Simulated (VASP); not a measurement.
Runs of VASP 6.6.1 on RaSe. The structure is that of space group Fm-3m (No. 225), or close to it. The cells are those of the table. 

```tsv
cell	k mesh	smearing	gap on the mesh (eV)	pressure (GPa)
a = 4.849 Å, angles 60.0°, 2 atoms	8 × 8 × 8	gaussian 0.02 eV	(b)	0.0
a = 5.095 Å, angles 60.0°, 2 atoms	4 × 4 × 4	gaussian 0.1 eV	1.87	-3.5
a = 4.849 Å, angles 60.0°, 2 atoms	4 × 4 × 4	gaussian 0.1 eV	2.24	0.0
a = 5.183 Å, angles 60.0°, 2 atoms	4 × 4 × 4	gaussian 0.1 eV	(a)	-4.2
```

Alike in all rows: task single point; level PBE; potentials or basis VASP PAW PBE potentials, release 64 (Ra_sv, Se); no spin polarisation; cutoff (eV) 500.

Q: Estimate the missing entries.

A: (a) 1.72; (b) 2.25.

Caveats: spin-orbit coupling is left out, which moves the levels of the heavy elements; the cell stands under tension (at least some runs).

A k mesh can miss the band edges, and the runs leave out spin-orbit coupling on Ra, Se.

Cost: 4 timed runs behind this (PBE single point; inputs of 2 atoms) took 11 to 23 s of wall time each, on one MPI rank of Intel Xeon Platinum 8559C (Emerald Rapids). Launch command: `mpirun -np 1 vasp_std > vasp.out`. The hosts were shared with other jobs, which can slow a run.
